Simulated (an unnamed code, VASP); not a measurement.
## TiO2 in VASP and in the unnamed code

```
O Ti
1.0
     2.94827    0.00000    0.00000
     0.00000    4.61293    0.00000
     0.00000    0.00000   31.94431
O Ti
16 8
Direct
  0.00000 0.36011 0.21649
  0.00000 0.72838 0.27227
  0.50000 0.20780 0.29109
  0.50000 0.80195 0.34630
  0.00000 0.30409 0.36344
  0.00000 0.69736 0.41942
  0.50000 0.19578 0.43576
  0.50000 0.80119 0.49187
  0.00000 0.30119 0.50813
  0.00000 0.69578 0.56424
  0.50000 0.19736 0.58058
  0.50000 0.80408 0.63656
  0.00000 0.30195 0.65370
  0.00000 0.70779 0.70891
  0.50000 0.22837 0.72773
  0.50000 0.86011 0.78351
  0.50000 0.46686 0.24757
  0.00000 0.97600 0.31803
  0.50000 0.47948 0.39196
  0.00000 0.98102 0.46339
  0.50000 0.48102 0.53661
  0.00000 0.97948 0.60804
  0.50000 0.47600 0.68196
  0.00000 0.96685 0.75243
```

Alike in both runs: functional PBE; dispersion D3(BJ); k mesh 7 × 4 × 1; occupations gaussian, width 0.03 eV; no spin polarisation.

The unnamed code relaxed the structure, and its values are those at the end. VASP's run is a single point on that final structure, the one shown.

|  | VASP | unnamed code |
| --- | --- | --- |
| version | VASP 6.6.1 | unnamed code |
| potentials or method | VASP PAW PBE potentials, release 64 (O, Ti_sv) | scalar-relativistic, plane waves, PAW |
| plane-wave cutoff (eV) | 520 | 420 |
| valence electrons in the cell | 192 | 192 |

```tsv
	VASP	unnamed code	unnamed code less VASP
gap on the k mesh at the Fermi level (eV)	2.07	2.10	+0.030
least direct gap on the mesh (eV)	2.07	2.10	+0.030
rms of the force components (eV/Å)	0.030	0.005	-0.0253
```

Cost of the runs:

|  | VASP | unnamed code |
| --- | --- | --- |
| wall time | not given | 96 s |
| run on | 1 core | 4 threads |
| processor | Intel Xeon 8259CL | Intel Xeon 6975P-C (Granite Rapids) |
| launch command | `mpirun -np 1 vasp_std > vasp.out` | `dft run input.yaml --threads 4 --pin off --max-ram 12288MiB --backend cpu --events-out ev --progress --plain --runs-dir out` |

Each time is that of a single run on a shared host, so it is rough. The unnamed code's time covers its whole relaxation, of 10 steps. The unnamed code was a development build.
